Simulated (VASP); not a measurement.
# CuO (C2/c) in VASP: notebook

CuO is run at these levels: PBEsol, SVWN5; tasks: single point.

Program: VASP 6.6.1. These are calculated values, not measurements. Logs are shortened: lines on timing, memory, paths and dates and some standing lists are left out, and cuts for length are marked.

## (1) The cell of the first run

It takes space group C2/c (No. 15, monoclinic). Conventional cell: a = 4.684 Å, b = 3.423 Å, c = 5.129 Å, α = 90.00°, β = 99.54°, γ = 90.00°. Within 2.6 Å of Cu (site symmetry -1) lie 4 O at 1.95 to 1.96 Å. Within 3.0 Å of O (site symmetry 2) lie 6 Cu at 1.95 to 2.78 Å and 6 O at 2.62 to 2.90 Å.

## (2) Single point, PBEsol

File INCAR:

```
SYSTEM = CuO
PREC = Accurate ; ENCUT = 820
EDIFF = 1E-6 ; ISMEAR = -1
SIGMA = 0.05 ; LREAL = .FALSE.
LASPH = .TRUE. ; NELM = 120
ALGO = Normal ; ISIF = 2
LWAVE = .FALSE. ; LCHARG = .TRUE.
GGA = PS ; LELF = .TRUE.
LVHAR = .TRUE. ; NBANDS = 33
GGA_COMPAT = .FALSE.
```

File KPOINTS:

```
regular mesh
0
G
  8 8 6
  0 0 0
```

File POSCAR:

```
CuO
1.0
    2.3418500000     -1.7113000000      0.0000000000
    2.3418500000      1.7113000000      0.0000000000
   -0.8500274268      0.0000000000      5.0578693947
Cu O
2 2
Direct
    0.5000000000      0.0000000000      0.5000000000
    0.0000000000      0.5000000000      0.0000000000
    0.4184000000      0.5816000000      0.7500000000
    0.5816000000      0.4184000000      0.2500000000
```

Potentials or basis: VASP PAW PBE potentials, release 64 (Cu_sv_GW, O).

On the command line:

```sh
cat potpaw_PBE.64/Cu_sv_GW/POTCAR potpaw_PBE.64/O/POTCAR > POTCAR
mpirun -np 1 vasp_std > vasp.out
```

OUTCAR:

```text
SYSTEM = CuO
   PREC = Accurate
   ENCUT = 820
   EDIFF = 1E-6
   ISMEAR = -1
   LREAL = .FALSE.
   LASPH = .TRUE.
   NELM = 120
   ISIF = 2
   GGA = PS

 ion  position               nearest neighbor table
   1  0.500  0.000  0.500-   3 1.95   4 1.95   4 1.96   3 1.96
   2  0.000  0.500  0.000-   4 1.95   3 1.95   4 1.96   3 1.96
   3  0.418  0.582  0.750-   2 1.95   1 1.95   2 1.96   1 1.96
   4  0.582  0.418  0.250-   1 1.95   2 1.95   2 1.96   1 1.96

  LATTYP: Found a base centered monoclinic cell.
 ALAT       =     4.6837000000
 B/A-ratio  =     0.7307470589
 C/A-ratio  =     1.0950317057
 COS(beta)  =    -0.1657361228

  Lattice vectors:

 A1 = (   2.3418500000,  -1.7113000000,   0.0000000000)
 A2 = (   2.3418500000,   1.7113000000,   0.0000000000)
 A3 = (  -0.8500274268,   0.0000000000,   5.0578693947)

Analysis of symmetry for initial positions (statically):
=====================================================================
 Subroutine PRICEL returns:
 Original cell was already a primitive cell.

 Routine SETGRP: Setting up the symmetry group for a
 base centered monoclinic supercell.

 Subroutine GETGRP returns: Found  4 space group operations
 (whereof  2 operations were pure point group operations)
 out of a pool of  4 trial point group operations.

The static configuration has the point symmetry S_2 .
 The point group associated with its full space group is C_2h.

Analysis of symmetry for dynamics (positions and initial velocities):
=====================================================================
 Subroutine PRICEL returns:
 Original cell was already a primitive cell.

 Routine SETGRP: Setting up the symmetry group for a
 base centered monoclinic supercell.

 Subroutine GETGRP returns: Found  4 space group operations
 (whereof  2 operations were pure point group operations)
 out of a pool of  4 trial point group operations.

The dynamic configuration has the point symmetry S_2 .
 The point group associated with its full space group is C_2h.

 Subroutine INISYM returns: Found  4 space group operations
 (whereof  2 operations are pure point group operations),
 and found     1 'primitive' translations

----------------------------------------------------------------------------------------

                                     Primitive cell

  volume of cell :      40.5399

  direct lattice vectors                    reciprocal lattice vectors
     2.341850000 -1.711300000  0.000000000     0.213506416 -0.292175539  0.035881968
     2.341850000  1.711300000  0.000000000     0.213506416  0.292175539  0.035881968
    -0.850027427  0.000000000  5.057869395     0.000000000  0.000000000  0.197711709

  length of vectors
     2.900484289  2.900484289  5.128800000     0.363646877  0.363646877  0.197711709

  position of ions in fractional coordinates (direct lattice)
     0.500000000  0.000000000  0.500000000
     0.000000000  0.500000000  0.000000000
     0.418400000  0.581600000  0.750000000
     0.581600000  0.418400000  0.250000000

  ion indices of the primitive-cell ions
   primitive index   ion index
                 1           1
                 2           2
                 3           3
                 4           4

----------------------------------------------------------------------------------------

 KPOINTS: regular mesh

Automatic generation of k-mesh.
 Grid dimensions read from file:
 generate k-points for:    8    8    6

 Generating k-lattice:

  Cartesian coordinates                     Fractional coordinates (reciprocal lattice)
     0.026688302 -0.036521942  0.004485246     0.125000000  0.000000000  0.000000000
     0.026688302  0.036521942  0.004485246     0.000000000  0.125000000  0.000000000
     0.000000000  0.000000000  0.032951951     0.000000000  0.000000000  0.166666667

  Length of vectors
     0.045455860  0.045455860  0.032951951

  Shift w.r.t. Gamma in fractional coordinates (k-lattice)
     0.000000000  0.000000000  0.000000000

 Subroutine IBZKPT returns following result:
 ===========================================

 Found    114 irreducible k-points:

 Following reciprocal coordinates:
            Coordinates               Weight
  0.000000  0.000000  0.000000      1.000000
  0.125000 -0.000000 -0.000000      4.000000
  0.250000 -0.000000 -0.000000      4.000000
  0.375000 -0.000000  0.000000      4.000000
  0.500000 -0.000000 -0.000000      2.000000
  0.125000  0.125000 -0.000000      2.000000
[... 16 lines left out ...]
  0.125000 -0.000000  0.166667      4.000000
  0.250000 -0.000000  0.166667      4.000000
 [... further k-points ...]
   k-points           NKPTS =    114   k-points in BZ     NKDIM =    114   number of bands    NBANDS=     33
   number of dos      NEDOS =    301   number of ions     NIONS =      4
   total plane-waves  NPLWV =  37632
   dimension x,y,z NGX =    28 NGY =   28 NGZ =   48
   dimension x,y,z NGXF=    56 NGYF=   56 NGZF=   96
   ions per type =               2   2
   NGX,Y,Z   is equivalent  to a cutoff of  16.05, 16.05, 15.56 a.u.
   NGXF,Y,Z  is equivalent  to a cutoff of  32.10, 32.10, 31.12 a.u.
 SYSTEM =  CuO
   PREC   = accura    normal or accurate (medium, high low for compatibility)
   ISTART =      0    job   : 0-new  1-cont  2-samecut
   ICHARG =      2    charge: 1-file 2-atom 10-const
   ISPIN  =      1    spin polarized calculation?
   LNONCOLLINEAR =      F non collinear calculations
   LSORBIT =      F    spin-orbit coupling
   LASPH  =      T    aspherical Exc in radial PAW
   ENCUT  =  820.0 eV  60.27 Ry    7.76 a.u.   6.77  6.77 11.98*2*pi/ulx,y,z
   NELM   =    120;   NELMIN=  2; NELMDL= -5     # of ELM steps
   EDIFF  = 0.1E-05   stopping-criterion for ELM
   LREAL  =      F    real-space projection
   EDIFFG = 0.1E-04   stopping-criterion for IOM
   NSW    =      0    number of steps for IOM
   IBRION =     -1    ionic relax: 0-MD 1-quasi-New 2-CG
   NFREE  =      0    steps in history (QN), initial steepest desc. (CG)
   ISIF   =      2    stress and relaxation
   ISYM   =      2    0-nonsym 1-usesym 2-fastsym
   POTIM  = 0.5000    time-step for ionic-motion
   TEBEG  =    0.0;   TEEND  =   0.0 temperature during run
   PSTRESS=    0.0 pullay stress
   NELECT =      50.0000    total number of electrons
   NUPDOWN=      -1.0000    fix difference up-down
   EMIN   =  10.00;   EMAX   =-10.00  energy-range for DOS
   EFERMI =   0.00;   METHOD = LEGACY
   ISMEAR =    -1;   SIGMA  =   0.05  broadening in eV -4-tet -1-fermi 0-gaus
   EFERMI_NEDOS =   21; number of points for ismear=-14 and -15
   IALGO  =     38    algorithm
   IMIX   =      4    mixing-type and parameters
     AMIX     =   0.40;   BMIX     =  1.00
     AMIX_MAG =   1.60;   BMIX_MAG =  1.00
  volume/ion in A,a.u.               =      10.13        68.39
  Fermi-wavevector in a.u.,A,eV,Ry     =   1.755647  3.317692 41.937193  3.082297
  Thomas-Fermi vector in A             =   2.825352
   LORBIT       =      0    0 simple, 1 ext, 2 COOP (PROOUT), +10 PAW based schemes
   GGA     = PS    functional components
   LHFCALC =     F    Hartree Fock is set to
   AEXX    =    0.0000 exact exchange contribution
   IVDW    =     0    specifies the selected vdW correction
   LEPSILON=     F    determine dielectric tensor
   LRPA    =     F    only Hartree local field effects (RPA)
 non-spin polarized calculation
  energy-cutoff  :      820.00
  volume of cell :       40.54
 maximum number of plane-waves:      2180
   NGX = 13   NGY = 13   NGZ = 23

 number of electron      49.9999994 magnetization

 Free energy of the ion-electron system (eV)
  ---------------------------------------------------
  ext. energy  EPLUGINS =         0.00000000
  ---------------------------------------------------
  free energy    TOTEN  =       -21.53159416 eV

  energy without entropy =      -21.51396920  energy(sigma->0) =      -21.52278168

 E-fermi :   5.5908     XC(G=0): -12.5575

 val. band max:        5.5806062992   @ k =   0.5000  -0.0000  -0.0000
 cond. band min:       5.5939600329   @ k =   0.3750   0.2500   0.5000
 fundamental gap:      0.0133537337
 Fermi energy:         5.5908465037

 k-point     1 :       0.0000    0.0000    0.0000
  band No.  band energies     occupation
      1    -106.6862      2.00000
      2    -106.6856      2.00000
      3     -64.3675      2.00000
      4     -64.3673      2.00000
      5     -64.3345      2.00000
      6     -64.3256      2.00000
[... 25 lines left out ...]
     32      21.7682      0.00000
     33      22.4211      0.00000

 k-point     2 :       0.1250   -0.0000   -0.0000
  band No.  band energies     occupation
      1    -106.6862      2.00000
      2    -106.6856      2.00000
      3     -64.3694      2.00000
      4     -64.3675      2.00000
      5     -64.3343      2.00000
      6     -64.3261      2.00000
[... 25 lines left out ...]
     32      21.1111      0.00000
     33      22.4417      0.00000

 k-point     3 :       0.2500   -0.0000   -0.0000
  band No.  band energies     occupation
      1    -106.6859      2.00000
      2    -106.6854      2.00000
      3     -64.3740      2.00000
      4     -64.3676      2.00000
      5     -64.3333      2.00000
      6     -64.3270      2.00000
[... 25 lines left out ...]
     32      19.8850      0.00000
     33      21.6786      0.00000

 k-point     4 :       0.3750   -0.0000    0.0000
  band No.  band energies     occupation
      1    -106.6855      2.00000
      2    -106.6853      2.00000
      3     -64.3788      2.00000
      4     -64.3677      2.00000
      5     -64.3319      2.00000
      6     -64.3283      2.00000
[... 673 lines left out ...]
     32      20.8213      0.00000
     33      22.8879      0.00000

 k-point    23 :       0.1250   -0.0000    0.1667
  band No.  band energies     occupation
      1    -106.6861      2.00000
      2    -106.6857      2.00000
      3     -64.3693      2.00000
      4     -64.3675      2.00000
      5     -64.3338      2.00000
      6     -64.3267      2.00000
[... 25 lines left out ...]
     32      20.7201      0.00000
     33      21.2991      0.00000

 k-point    24 :       0.2500   -0.0000    0.1667
  band No.  band energies     occupation
      1    -106.6859      2.00000
      2    -106.6855      2.00000
      3     -64.3741      2.00000
      4     -64.3676      2.00000
      5     -64.3328      2.00000
      6     -64.3276      2.00000
[... 25 lines left out ...]
     32      20.1200      0.00000
     33      21.5586      0.00000

 [... further k-points ...]

------------------------ aborting loop because EDIFF is reached ----------------------------------------

  FORCE on cell =-STRESS in cart. coord.  units (eV):
  Direction    XX          YY          ZZ          XY          YZ          ZX
  --------------------------------------------------------------------------------------
  -------------------------------------------------------------------------------------
  Total       -1.0183086     -0.2469973     -1.3483586      0.0000000      0.0000000     -0.1110470
  in kB      -40.2445577     -9.7615755    -53.2884591      0.0000000      0.0000000     -4.3886868
  external PRESSURE =     -34.4315308 kB  Pullay stress =       0.0000000 kB

 VOLUME and BASIS-vectors are now :
 -----------------------------------------------------------------------------
  energy-cutoff  :      820.00
  volume of cell :       40.54
      direct lattice vectors                 reciprocal lattice vectors
     2.341850000 -1.711300000  0.000000000     0.213506416 -0.292175539  0.035881968
     2.341850000  1.711300000  0.000000000     0.213506416  0.292175539  0.035881968
    -0.850027427  0.000000000  5.057869395     0.000000000  0.000000000  0.197711709

 POSITION                                       TOTAL-FORCE (eV/Angst)
 -----------------------------------------------------------------------------------
      0.74591     -0.85565      2.52893        -0.000000      0.000000      0.000000
      1.17092      0.85565      0.00000        -0.000000      0.000000      0.000000
      1.70433      0.27928      3.79340         0.000000     -0.359021      0.000000
      2.12934     -0.27928      1.26447         0.000000      0.359021      0.000000
 -----------------------------------------------------------------------------------
    total drift:                                0.000000      0.000000      0.000000

  FREE ENERGIE OF THE ION-ELECTRON SYSTEM (eV)
  ---------------------------------------------------
  free  energy   TOTEN  =       -21.5315941578 eV

  energy  without entropy=      -21.5139692021  energy(sigma->0) =      -21.52278168
```

Run time: 2.1 min. Hardware: 1 thread of Intel Xeon 6975P-C (Granite Rapids), shared host; peak memory 0.4 GiB.

Results:

```yaml
Free_energy: -21.5316 eV
Pressure: -3.4 GPa
Largest_force: 0.359 eV/Å
Band_gap_on_the_k_mesh: zero (bands 25 and 26 overlap by 0.69 eV)
```

Forces on the atoms (eV/Å):
```
Cu   0.000  0.000  0.000
Cu   0.000  0.000  0.000
O    0.000 -0.359  0.000
O    0.000  0.359  0.000
```

Caveat: the cell stands under tension; the PAW data sets were made with another functional, which shifts forces and pressure a little; semilocal functionals often make such compounds metallic where correlation or magnetic order opens a gap, which also shifts bond lengths. With open d or f shells a metallic result of PBEsol can be an artefact of self-interaction; +U or a hybrid may open a gap.

## (3) Single point, SVWN5

This run uses another cell than the first one, of 10.74 Å³/atom.

File INCAR:

```
PREC = Accurate
ENCUT = 1340
EDIFF = 1E-6
ISMEAR = -1
SIGMA = 0.05
LREAL = F
LASPH = T
NELM = 120
ALGO = Normal
ISIF = 2
LWAVE = F
LCHARG = F
GGA = VW
NBANDS = 33
GGA_COMPAT = F
```

File KPOINTS:

```
regular mesh
0
Gamma
  10 10 5
```

File POSCAR:

```
CuO
1.0
    2.3877802882     -1.7448634230      0.0000000000
    2.3877802882      1.7448634230      0.0000000000
   -0.8666988638      0.0000000000      5.1570684890
Cu O
2 2
Direct
    0.5000000000      0.0000000000      0.5000000000
    0.0000000000      0.5000000000      0.0000000000
    0.4184000000      0.5816000000      0.7500000000
    0.5816000000      0.4184000000      0.2500000000
```

Potentials or basis: VASP PAW PBE potentials, release 64 (Cu_sv_GW, O_h).

On the command line:

```sh
cat potpaw_PBE.64/Cu_sv_GW/POTCAR potpaw_PBE.64/O_h/POTCAR > POTCAR
mpirun -np 1 vasp_std > vasp.out
```

OUTCAR:

```text
PREC = Accurate
   ENCUT = 1340
   EDIFF = 1E-6
   ISMEAR = -1
   LREAL = F
   LASPH = T
   NELM = 120
   ISIF = 2
   GGA = VW

 ion  position               nearest neighbor table
   1  0.500  0.000  0.500-   3 1.99   4 1.99   4 2.00   3 2.00
   2  0.000  0.500  0.000-   4 1.99   3 1.99   4 2.00   3 2.00
   3  0.418  0.582  0.750-   2 1.99   1 1.99   2 2.00   1 2.00
   4  0.582  0.418  0.250-   1 1.99   2 1.99   2 2.00   1 2.00

  LATTYP: Found a base centered monoclinic cell.
 ALAT       =     4.7755605764
 B/A-ratio  =     0.7307470589
 C/A-ratio  =     1.0950317057
 COS(beta)  =    -0.1657361228

  Lattice vectors:

 A1 = (   2.3877802882,  -1.7448634230,   0.0000000000)
 A2 = (   2.3877802882,   1.7448634230,   0.0000000000)
 A3 = (  -0.8666988638,   0.0000000000,   5.1570684890)

Analysis of symmetry for initial positions (statically):
=====================================================================
 Subroutine PRICEL returns:
 Original cell was already a primitive cell.

 Routine SETGRP: Setting up the symmetry group for a
[... 170 lines left out ...]

  energy without entropy =      -22.70681901  energy(sigma->0) =      -22.71689228

 E-fermi :   4.8662     XC(G=0): -12.5115

 val. band max:        4.8626682145   @ k =   0.5000   0.2000   0.4000
 cond. band min:       4.8773231605   @ k =   0.3000   0.2000   0.4000
 fundamental gap:      0.0146549460
 Fermi energy:         4.8662284485

 k-point     1 :       0.0000    0.0000    0.0000
  band No.  band energies     occupation
      1    -106.6656      2.00000
      2    -106.6651      2.00000
      3     -64.6406      2.00000
      4     -64.6405      2.00000
      5     -64.6095      2.00000
      6     -64.6029      2.00000
[... 853 lines left out ...]
     32      17.6284      0.00000
     33      18.8179      0.00000

 [... further k-points ...]

------------------------ aborting loop because EDIFF is reached ----------------------------------------

  FORCE on cell =-STRESS in cart. coord.  units (eV):
  Direction    XX          YY          ZZ          XY          YZ          ZX
  --------------------------------------------------------------------------------------
  -------------------------------------------------------------------------------------
  Total       -5.1811011     -3.2898552     -5.9800485      0.0000000      0.0000000      0.3660394
  in kB     -193.1719012   -122.6587888   -222.9598117      0.0000000      0.0000000     13.6473951
  external PRESSURE =    -179.5968339 kB  Pullay stress =       0.0000000 kB

 VOLUME and BASIS-vectors are now :
 -----------------------------------------------------------------------------
  energy-cutoff  :     1340.00
  volume of cell :       42.97
      direct lattice vectors                 reciprocal lattice vectors
     2.387780288 -1.744863423  0.000000000     0.209399501 -0.286555379  0.035191759
     2.387780288  1.744863423  0.000000000     0.209399501  0.286555379  0.035191759
    -0.866698864  0.000000000  5.157068489     0.000000000  0.000000000  0.193908613

 POSITION                                       TOTAL-FORCE (eV/Angst)
 -----------------------------------------------------------------------------------
      0.76054     -0.87243      2.57853         0.000000      0.000000      0.000000
      1.19389      0.87243      0.00000         0.000000      0.000000      0.000000
      1.73776      0.28476      3.86780        -0.000000     -0.618921     -0.000000
      2.17111     -0.28476      1.28927         0.000000      0.618921      0.000000
 -----------------------------------------------------------------------------------
    total drift:                                0.000000      0.000000      0.000000

  FREE ENERGIE OF THE ION-ELECTRON SYSTEM (eV)
  ---------------------------------------------------
  free  energy   TOTEN  =       -22.7269655582 eV

  energy  without entropy=      -22.7068190112  energy(sigma->0) =      -22.71689228
```

stdout:

```text
POSCAR found type information on POSCAR CuO
 POSCAR found :  2 types and       4 ions
 scaLAPACK will be used
 -----------------------------------------------------------------------------
|                                                                             |
|                                                                             |
|     You enforced a specific xc type in the INCAR file but a different       |
|     I HOPE YOU KNOW WHAT YOU ARE DOING!                                     |
|                                                                             |
 -----------------------------------------------------------------------------

 LDA part: xc-table for (Slater(with rela. corr.)+VWN5), standard interpolation
 POSCAR, INCAR and KPOINTS ok, starting setup
 FFT: planning ... GRIDC
 FFT: planning ... GRID_SOFT
 FFT: planning ... GRID
 WAVECAR not read
 entering main loop
```

Run time: 8.5 min. Hardware: 1 thread of Intel Xeon Platinum 8488C (Sapphire Rapids), shared host; peak memory 0.82 GiB.

Results:

* Free energy: -22.7270 eV
* Pressure: -18.0 GPa
* Largest force: 0.619 eV/Å
* Band gap on the k mesh: zero (bands 25 and 26 overlap by 0.60 eV)

Forces on the atoms (eV/Å):
```
Cu   0.000  0.000  0.000
Cu   0.000  0.000  0.000
O    0.000 -0.619  0.000
O    0.000  0.619  0.000
```

Levels at points of the mesh, in eV from the Fermi level:
```csv
k point,band 21,band 22,band 23,band 24,band 25,band 26,band 27,band 28,band 29,band 30
"(0.00, 0.00, 0.00)",-2.19,-2.04,-1.98,-1.52,0.22,0.89,1.50,5.86,7.69,12.91
"(0.50, 0.00, 0.00)",-1.87,-1.46,-1.36,-1.30,-0.01,0.26,4.72,5.94,6.59,10.63
"(0.50, 0.50, 0.00)",-1.96,-1.96,-1.62,-1.11,-0.60,1.01,3.37,6.67,8.27,9.40
```

Caveat: the stress differs along the axes, from -22 to -12 GPa; the PAW data sets were made with another functional, which shifts forces and pressure a little; semilocal functionals often make such compounds metallic where correlation or magnetic order opens a gap, which also shifts bond lengths.
